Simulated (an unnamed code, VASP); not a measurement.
**As: VASP beside the unnamed code**

Contents of INCAR:

```
SYSTEM = As
  PREC = Accurate
  ENCUT = 520
  EDIFF = 1E-7
  ISMEAR = -1
  SIGMA = 0.05
  LREAL = .False.
  LASPH = .True.
  NELM = 100
  ALGO = Normal
  ISIF = 2
  LWAVE = .False.
  LCHARG = .True.
  GGA = CA
  LELF = .True.
  LVHAR = .True.
  NBANDS = 12
```

KPOINTS

```
regular mesh
0
Gamma
  13 13 13
  0 0 0
```

File POSCAR:

```
As
1.0
    1.9166166498      1.1065591387      3.5541357880
   -1.9166166498      1.1065591387      3.5541357880
    0.0000000000     -2.2131182774      3.5541357880
As
2
Direct
    0.2275400000      0.2275400000      0.2275400000
    0.7724600000      0.7724600000      0.7724600000
```

Input for the unnamed code:

```yaml
crystal:
  lattice:
    - [1.9166166498, 1.1065591387, 3.554135788]
    - [-1.9166166498, 1.1065591387, 3.554135788]
    - [0.0, -2.2131182774, 3.554135788]
  atoms:
    - { symbol: As, position: [0.22754, 0.22754, 0.22754] }
    - { symbol: As, position: [0.77246, 0.77246, 0.77246] }
kpoints:
  mp_grid: { grid: [13, 13, 13] }
  band_path:
    path:
      - [0.0, 0.0, 0.0]
      - [0.5, 0.5, 0.5]
      - [0.768709909, 0.231290091, 0.5]
      - [0.5, -0.231290091, 0.231290091]
      - [0.5, 0.0, 0.0]
      - [0.0, 0.0, 0.0]
      - [0.3656450455, -0.3656450455, 0.0]
      - [0.6343549545, 0.0, 0.3656450455]
      - [0.5, 0.0, 0.5]
    npoints: 5
scf:
  occupations: { method: fermi_dirac, width: 0.05 }
hamiltonian:
  xc: lda
  pseudopotentials: { kind: all_electron, lapw: { basis_error: 0.001 } }
output:
  forces: true
  stress: true
  eigenvalues: true
```

Change from the starting cell: volume scaled by 1.06.

Alike in both runs: task single point; functional LDA; k mesh 13 × 13 × 13; occupations fermi-dirac, width 0.05 eV; no spin polarisation.

|  | VASP | unnamed code |
| --- | --- | --- |
| version | VASP 6.6.1 | unnamed code |
| potentials or method | VASP PAW LDA potentials, release 64 (As), cutoff 520 eV | all-electron LAPW, scalar-relativistic |

|  | VASP | unnamed code | unnamed code less VASP |
| --- | --- | --- | --- |
| pressure (GPa) | -5.1 | -5.4 | -0.28 |
| traceless stress, the component that is largest in VASP (GPa) | 0.23 | 0.32 | +0.092 |
| rms of the force components (eV/Å) | 0.129 | 0.160 | +0.0318 |

LDA's correlation is that of Perdew and Zunger in VASP and of Perdew and Wang (1992) in the unnamed code. Atom by atom the forces differ by 0.032 eV/Å (rms over components). The unnamed code ran all-electron here, and VASP with PAW potentials.

Run times:

- unnamed code: 57 s of wall time on 1 thread of an Arm Neoverse V1, started by `dft run input.yaml --threads 1 --pin off --max-ram 3072MiB --backend cpu --events-out ev --progress --plain --runs-dir out`.

Each run was timed once on a host shared with other jobs, which can slow it. A run may also have computed things that aren't shown. The unnamed code was a development build. These times show the scale of the cost.
